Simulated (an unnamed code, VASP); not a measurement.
One calculation of Zn3GeO, two programs

The input INCAR:

```
PREC = Accurate
ENCUT = 1340
EDIFF = 1E-7
ISMEAR = 0
SIGMA = 0.1
LREAL = F
LASPH = T
NELM = 120
ALGO = Normal
ISIF = 3
LWAVE = F
LCHARG = F
GGA = PE
IBRION = 2
NSW = 90
EDIFFG = -0.04
GGA_COMPAT = F
NELMIN = 4
```

KPOINTS

```
Automatic mesh
0
Gamma
  4 4 4
```

The input POSCAR:

```
Zn3GeO
1.0
    3.9346514400      0.0000000000      0.0000000000
    0.0000000000      3.9346514400      0.0000000000
    0.0000000000      0.0000000000      3.9346514400
Zn Ge O
3 1 1
Direct
    0.0000000000      0.5000000000      0.5000000000
    0.5000000000      0.0000000000      0.5000000000
    0.5000000000      0.5000000000      0.0000000000
    0.5000000000      0.5000000000      0.5000000000
    0.0000000000      0.0000000000      0.0000000000
```

Input for the unnamed code:

```yaml
crystal:
  lattice:
    - [3.93465144, 0.0, 0.0]
    - [0.0, 3.93465144, 0.0]
    - [0.0, 0.0, 3.93465144]
  atoms:
    - { symbol: Zn, position: [0.0, 0.5, 0.5] }
    - { symbol: Zn, position: [0.5, 0.0, 0.5] }
    - { symbol: Zn, position: [0.5, 0.5, 0.0] }
    - { symbol: Ge, position: [0.5, 0.5, 0.5] }
    - { symbol: O, position: [0.0, 0.0, 0.0] }
basis:
  ecutwfc: 420
kpoints:
  mp_grid: { grid: [4, 4, 4] }
hamiltonian:
  xc: pbe
scf:
  occupations: { method: gaussian, width: 0.1 }
  lower_state_search: "off"
output:
  forces: true
  stress: true
  eigenvalues: true
relax:
  adjacent_minimum: "off"
  f_tol: 0.04
  max_steps: 70
  cell: { stress_tol: 0.4 }
```

Change from the starting cell: species swapped into the RbPdCl3 type (Pm-3m, No. 221).

Alike in both runs: task relaxation of cell and atoms; functional PBE; k mesh 4 × 4 × 4; occupations gaussian, width 0.1 eV; no spin polarisation.

```csv
,VASP,unnamed code
version,VASP 6.6.1,unnamed code
potentials or method,"VASP PAW PBE potentials, release 64 (Zn, Ge_d, O_h)","scalar-relativistic, plane waves, PAW"
plane-wave cutoff (eV),1340,420
valence electrons in the cell,56,56
```

```tsv
	VASP	unnamed code	unnamed code less VASP
gap on the k mesh at the Fermi level, each at its own relaxed structure (eV)	none	none	-
relaxed volume (Å³/atom)	20.59	20.47	-0.117
relaxed length of the cell vector where the two differ most in proportion (Å)	4.686	4.678	-0.0089
```

A gap of «none» marks a metal or a gap that the smearing closes.

The k mesh is coarse, so the values compare programs but aren't converged. Noted on VASP's run: the volume moved by over 15 %.

Time and hardware:

|  | unnamed code | VASP |
| --- | --- | --- |
| wall time | 45 s | not given |
| run on | 1 thread | 1 core |
| processor | Arm Neoverse N1 | Intel Xeon Platinum 8259CL (Skylake/Cascade Lake) |
| launch command | `dft run input.yaml --threads 1 --pin off --max-ram 2560MiB --backend cpu --events-out ev --progress --plain --runs-dir out` | `mpirun -np 1 vasp_std > vasp.out` |

Each time is that of a single run on a shared host, so it is rough. The unnamed code's time covers its whole relaxation, of 11 steps. The unnamed code was a development build.
